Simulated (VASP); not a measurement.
Write the native input for VASP 6.6.1 that does the following.

* Task: single point
* Functional: BLYP
* Potentials or basis: VASP PAW PBE potentials, release 64 (Cr_pv)
* Cutoff: 520 eV
* k mesh: 16 × 16 × 8
* Occupations: fermi-dirac, width 0.1 eV
* Spin: no spin polarisation
* Dipole correction: no
* Further INCAR settings: ALGO = Normal; EDIFF = 1e-06; NBANDS = 19

The structure of Cr lies in POSCAR:

```
Cr
1.0
    2.5410996753      0.0000000000      0.0000000000
   -1.2705498376      2.2006568724      0.0000000000
    0.0000000000      0.0000000000      4.5872432239
Cr
2
Direct
    0.3333333333      0.6666666667      0.2500000000
    0.6666666667      0.3333333333      0.7500000000
```

This cell differs from its parent crystal: volume scaled by 1.04.

These files were run (other wordings do the same):

INCAR

```
SYSTEM = Cr
PREC = Accurate
ENCUT = 520
EDIFF = 1E-6
ISMEAR = -1
SIGMA = 0.1
LREAL = .False.
LASPH = .True.
NELM = 80
ALGO = Normal
ISIF = 2
LWAVE = .False.
LCHARG = .False.
GGA = B5
ALDAX = 1.0
AGGAX = 1.0
AGGAC = 1.0
ALDAC = 0.0
NBANDS = 19
```

KPOINTS

```
regular mesh
0
Gamma
  16 16 8
  0 0 0
```

Potentials or basis: VASP PAW PBE potentials, release 64 (Cr_pv).

Command:

```sh
$ cat potpaw_PBE.64/Cr_pv/POTCAR > POTCAR
$ mpirun -np 1 vasp_std > vasp.out
```

Results of the run:

The pressure is -7.8 GPa and the band gap on the k mesh is zero (band 12 reaches 10.75 eV, above the bottom of band 13 at 9.57 eV).

Caveat: the PAW data sets were made with another functional, which shifts forces and pressure a little; the run has no spin polarisation.

It took 50 s on 1 thread of Intel Xeon 6975P-C, with other jobs on the host, peak memory 0.18 GiB.
